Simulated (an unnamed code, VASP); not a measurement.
One calculation of NaLaMnMoO6, two programs

The input INCAR:

```
PREC = Accurate
ENCUT = 600
EDIFF = 1E-7
ISMEAR = 0
SIGMA = 0.15
LREAL = False
LASPH = True
NELM = 200
ALGO = Normal
ISIF = 3
LWAVE = False
LCHARG = False
ISPIN = 2
MAGMOM = 0 0 0 0 4 4 1 1 0 0 0 0 0 0 0 0 0 0 0 0
LORBIT = 11
LMAXMIX = 6
GGA = PE
IBRION = 2
NSW = 36
EDIFFG = -0.08
GGA_COMPAT = False
NELMIN = 4
KPAR = 2
NCORE = 2
```

File KPOINTS:

```
Automatic mesh
0
Gamma
  2 2 2
```

Contents of POSCAR:

```
NaLaMnMoO6
1.0
    5.6000000000      0.0000000000      0.0000000000
    0.0000000000      5.6500000000      0.0000000000
   -0.0141371600      0.0000000000      8.0999876600
Na La Mn Mo O
2 2 2 2 12
Direct
    0.2400000000      0.4600000000      0.5000000000
    0.7600000000      0.9600000000      0.5000000000
    0.7400000000      0.0400000000      0.0000000000
    0.2600000000      0.5400000000      0.0000000000
    0.7500000000      0.5000000000      0.2500000000
    0.2500000000      0.0000000000      0.7500000000
    0.2500000000      0.0000000000      0.2600000000
    0.7500000000      0.5000000000      0.7400000000
    0.3300000000      0.0200000000      0.4870000000
    0.9650000000      0.1950000000      0.2950000000
    0.0550000000      0.7150000000      0.3000000000
    0.5350000000      0.8050000000      0.2050000000
    0.4450000000      0.2850000000      0.2000000000
    0.1700000000      0.9800000000      0.0130000000
    0.6700000000      0.5200000000      0.5130000000
    0.0350000000      0.6950000000      0.7050000000
    0.9450000000      0.2150000000      0.7000000000
    0.4650000000      0.3050000000      0.7950000000
    0.5550000000      0.7850000000      0.8000000000
    0.8300000000      0.4800000000      0.9870000000
```

Input for the unnamed code:

```yaml
crystal:
  lattice:
    - [5.6, 0.0, 0.0]
    - [0.0, 5.65, 0.0]
    - [-0.01413716, 0.0, 8.09998766]
  atoms:
    - { symbol: Na, position: [0.24, 0.46, 0.5] }
    - { symbol: Na, position: [0.76, 0.96, 0.5] }
    - { symbol: La, position: [0.74, 0.04, 0.0] }
    - { symbol: La, position: [0.26, 0.54, 0.0] }
    - { symbol: Mn, position: [0.75, 0.5, 0.25], spin: 4.0 }
    - { symbol: Mn, position: [0.25, 0.0, 0.75], spin: 4.0 }
    - { symbol: Mo, position: [0.25, 0.0, 0.26], spin: 1.0 }
    - { symbol: Mo, position: [0.75, 0.5, 0.74], spin: 1.0 }
    - { symbol: O, position: [0.33, 0.02, 0.487] }
    - { symbol: O, position: [0.965, 0.195, 0.295] }
    - { symbol: O, position: [0.055, 0.715, 0.3] }
    - { symbol: O, position: [0.535, 0.805, 0.205] }
    - { symbol: O, position: [0.445, 0.285, 0.2] }
    - { symbol: O, position: [0.17, 0.98, 0.013] }
    - { symbol: O, position: [0.67, 0.52, 0.513] }
    - { symbol: O, position: [0.035, 0.695, 0.705] }
    - { symbol: O, position: [0.945, 0.215, 0.7] }
    - { symbol: O, position: [0.465, 0.305, 0.795] }
    - { symbol: O, position: [0.555, 0.785, 0.8] }
    - { symbol: O, position: [0.83, 0.48, 0.987] }
basis:
  ecutwfc: 420
kpoints:
  mp_grid: { grid: [2, 2, 2] }
hamiltonian:
  xc: pbe
scf:
  occupations: { method: gaussian, width: 0.15 }
  lower_state_search: "off"
output:
  forces: true
  stress: true
  eigenvalues: true
  populations: true
magnetization:
  spin_polarized: true
relax:
  adjacent_minimum: "off"
  f_tol: 0.08
  max_steps: 16
  cell: { stress_tol: 0.8 }
```

Alike in both runs: task relaxation of cell and atoms; functional PBE; k mesh 2 × 2 × 2; occupations gaussian, width 0.15 eV; collinear spin.

```csv
,VASP,unnamed code
version,VASP 6.6.1,unnamed code
potentials or method,"VASP PAW PBE potentials, release 64 (Na_pv, La, Mn_pv, Mo_sv, O)","scalar-relativistic, plane waves, PAW"
plane-wave cutoff (eV),600,420
valence electrons in the cell,162,170
```

VASP gave:

```
net moment per atom (μB)                                                      : 0.01
size of the moment on the site where the two differ most (μB)                 : 0.01
relaxed volume (Å³/atom)                                                      : 11.56
relaxed length of the cell vector where the two differ most in proportion (Å) : 5.463
```

Which values does the unnamed code return?

net moment per atom (μB): 0.49; size of the moment on the site where the two differ most (μB): 3.74; relaxed volume (Å³/atom): 12.47; relaxed length of the cell vector where the two differ most in proportion (Å): 5.616.

The net moments are unlike, so the other rows may belong to different states. Site moments also hang on the region over which each program counts them. VASP's potentials hold 162 valence electrons a cell and the unnamed code's 170, so a difference there can come from the potentials and not from the codes.

The k mesh is coarse, so the values compare programs but aren't converged. Spin-orbit coupling is off throughout.

Cost of the runs:

|  | unnamed code | VASP |
| --- | --- | --- |
| wall time | 242 s | not given |
| run on | 1 thread | 4 cores (one MPI rank each) |
| processor | Intel Xeon 6975P-C (Granite Rapids) | Intel Xeon 6975P-C (Granite Rapids) |
| launch command | `dft run input.yaml --threads 1 --pin off --max-ram 2816MiB --backend cpu --events-out ev --progress --plain --runs-dir out` | `mpirun -np 4 vasp_std > vasp.out` |

Each time is that of a single run on a host shared with other jobs, which can slow it. The unnamed code's time covers its whole relaxation, of 10 steps. The unnamed code was a development build.
